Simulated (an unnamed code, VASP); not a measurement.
**LiGa in VASP and in the unnamed code**

```
Li Ga
1.0
     0.00000    3.08450    3.08450
     3.08450    0.00000    3.08450
     3.08450    3.08450    0.00000
Li Ga
2 2
Direct
  0.50324 0.49676 0.49676
  0.75000 0.75000 0.75000
  0.00000 0.00000 0.00000
  0.25000 0.25000 0.25000
```

Alike in both runs: task single point; functional LDA; k mesh 7 × 7 × 7; occupations gaussian, width 0.1 eV; no spin polarisation.

```csv
,VASP,unnamed code
version,VASP 6.6.1,unnamed code
potentials or method,"VASP PAW LDA potentials, release 64 (Li_sv, Ga_d), cutoff 520 eV","plane waves, PAW"
valence electrons in the cell,32,32
```

|  | VASP | unnamed code | unnamed code less VASP |
| --- | --- | --- | --- |
| rms of the force components (eV/Å) | 0.015 | 0.015 | 0.0000 |

LDA's correlation is that of Perdew and Zunger in VASP and of Perdew and Wang (1992) in the unnamed code. Atom by atom the forces differ by 0.000 eV/Å (rms over components).

Noted on VASP's run: the cutoff is under 1.25 times that of the potentials, so the pressure is a little rough.
